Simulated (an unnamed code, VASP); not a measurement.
**MoS2: VASP beside the unnamed code**

The input INCAR:

```
  PREC = Accurate
  ENCUT = 520
  EDIFF = 1E-8
  ISMEAR = -1
  SIGMA = 0.05
  LREAL = F
  LASPH = T
  NELM = 80
  ALGO = Normal
  ISIF = 2
  LWAVE = F
  LCHARG = F
  GGA = PS
  LEFG = T
  NBANDS = 20
```

KPOINTS

```
regular mesh
0
Gamma
  13 13 13
```

The input POSCAR:

```
MoS2
1.0
    1.5708859406      0.9069514207      6.0822325872
   -1.5708859406      0.9069514207      6.0822325872
    0.0000000000     -1.8139028413      6.0822325872
Mo S
1 2
Direct
    0.0000000000      0.0000000000      0.0000000000
    0.7484000000      0.7484000000      0.7484000000
    0.5849000000      0.5849000000      0.5849000000
```

Input for the unnamed code:

```yaml
crystal:
  lattice:
    - [1.5708859406, 0.9069514207, 6.0822325872]
    - [-1.5708859406, 0.9069514207, 6.0822325872]
    - [0.0, -1.8139028413, 6.0822325872]
  atoms:
    - { symbol: Mo, position: [0.0, 0.0, 0.0] }
    - { symbol: S, position: [0.7484, 0.7484, 0.7484] }
    - { symbol: S, position: [0.5849, 0.5849, 0.5849] }
kpoints:
  mp_grid: { grid: [13, 13, 13] }
scf:
  occupations: { method: fermi_dirac, width: 0.05 }
hamiltonian:
  xc: pbesol
  pseudopotentials: { kind: paw }
output:
  forces: true
  stress: true
  eigenvalues: true
  efg: { contact_densities: true }
```

Change from the starting cell: volume scaled by 0.98, PAW files.

Alike in both runs: task electric field gradients; functional PBEsol; k mesh 13 × 13 × 13; occupations fermi-dirac, width 0.05 eV; no spin polarisation.

```csv
,VASP,unnamed code
version,VASP 6.6.1,unnamed code
potentials or method,"VASP PAW PBE potentials, release 64 (Mo_sv, S)","PAW with the unnamed code's default frozen-core files, scalar-relativistic"
plane-wave cutoff (eV),520,420
valence electrons in the cell,26,26
```

The unnamed code gave:

| Quantity | Value |
| --- | --- |
| pressure (GPa) | 7.8 |
| traceless stress, the component that is largest in VASP (GPa) | 5.43 |
| rms of the force components (eV/Å) | 0.661 |
| size of Vzz on the site where it differs most (V/Å²) | 92.8 |

**Question.** What did VASP give for the same quantities?

**Answer.** Pressure (GPa): 7.8; traceless stress, the component that is largest in VASP (GPa): 5.41; rms of the force components (eV/Å): 0.659; size of Vzz on the site where it differs most (V/Å²): 95.9.

VASP's potentials were made for PBE, not for PBEsol. Atom by atom the forces differ by 0.002 eV/Å (rms over components).

Time and hardware:

- unnamed code: 13 s of wall time on 1 thread of an Intel Xeon Platinum 8488C (Sapphire Rapids), started by `dft run input.yaml --threads 1 --pin off --max-ram 6144MiB --backend cpu --events-out ev --progress --plain --runs-dir out`.

Each time is that of a single run on a shared host, so it is rough. A time includes anything else that the run computed. The unnamed code was a development build.
